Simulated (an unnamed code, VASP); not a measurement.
Two plane-wave programs on Zr3Si2

INCAR

```
PREC = Accurate
ENCUT = 600
EDIFF = 1E-6
ISMEAR = 0
SIGMA = 0.1
LREAL = False
LASPH = True
NELM = 100
ALGO = Fast
ISIF = 3
LWAVE = False
LCHARG = False
GGA = PE
IBRION = 2
NSW = 90
EDIFFG = -0.04
```

File KPOINTS:

```
Automatic mesh
0
Gamma
  6 6 4
```

File POSCAR:

```
Zr3Si2
1.0
    4.1564876000      0.0000000000      0.0000000000
   -2.0782438000      3.5996238500      0.0000000000
    0.0000000000      0.0000000000      5.1694675900
Zr Si
3 2
Direct
    0.6666666700      0.3333333300      0.8065447200
    0.3333333300      0.6666666700      0.1934552800
    0.0000000000      0.0000000000      0.0000000000
    0.6666666700      0.3333333300      0.3216702000
    0.3333333300      0.6666666700      0.6783298000
```

Input for the unnamed code:

```yaml
crystal:
  lattice:
    - [4.1564876, 0.0, 0.0]
    - [-2.0782438, 3.59962385, 0.0]
    - [0.0, 0.0, 5.16946759]
  atoms:
    - { symbol: Zr, position: [0.66666667, 0.33333333, 0.80654472] }
    - { symbol: Zr, position: [0.33333333, 0.66666667, 0.19345528] }
    - { symbol: Zr, position: [0.0, 0.0, 0.0] }
    - { symbol: Si, position: [0.66666667, 0.33333333, 0.3216702] }
    - { symbol: Si, position: [0.33333333, 0.66666667, 0.6783298] }
basis:
  ecutwfc: 420
kpoints:
  mp_grid: { grid: [6, 6, 4] }
hamiltonian:
  xc: pbe
scf:
  occupations: { method: gaussian, width: 0.1 }
  lower_state_search: "off"
output:
  forces: true
  stress: true
  eigenvalues: true
relax:
  adjacent_minimum: "off"
  f_tol: 0.04
  max_steps: 70
  cell: { stress_tol: 0.4 }
```

Change from the starting cell: species swapped into the In2Au3 type (P-3m1, No. 164).

Alike in both runs: task relaxation of cell and atoms; functional PBE; k mesh 6 × 6 × 4; occupations gaussian, width 0.1 eV; no spin polarisation.

```csv
,VASP,unnamed code
version,VASP 6.6.1,unnamed code
potentials or method,"VASP PAW PBE potentials, release 64 (Zr_sv, Si), cutoff 600 eV","scalar-relativistic, plane waves, PAW"
valence electrons in the cell,44,44
```

The unnamed code gave:

* gap on the k mesh at the Fermi level, each at its own relaxed structure (eV): none
* relaxed volume (Å³/atom): 20.85
* relaxed cell length with the largest relative difference (Å): 4.682

Task: Which values does VASP return?

Result: gap on the k mesh at the Fermi level, each at its own relaxed structure (eV): none; relaxed volume (Å³/atom): 20.94; relaxed cell length with the largest relative difference (Å): 4.694.

A gap of «none» marks a metal or a gap that the smearing closes.

Noted on VASP's run: the volume moved by over 15 %.

Run times:

|  | unnamed code | VASP |
| --- | --- | --- |
| wall time | 99 s | not given |
| run on | 1 thread | 1 core |
| processor | Intel Xeon at 2.5 GHz (Skylake/Cascade Lake) | Intel Xeon 8259CL |
| launch command | `dft run input.yaml --threads 1 --pin off --max-ram 2560MiB --backend cpu --events-out ev --progress --plain --runs-dir out` | `mpirun -np 1 vasp_std > vasp.out` |

Each time is that of a single run on a shared host, so it is rough. The unnamed code's time covers its whole relaxation, of 8 steps. The unnamed code was a development build.
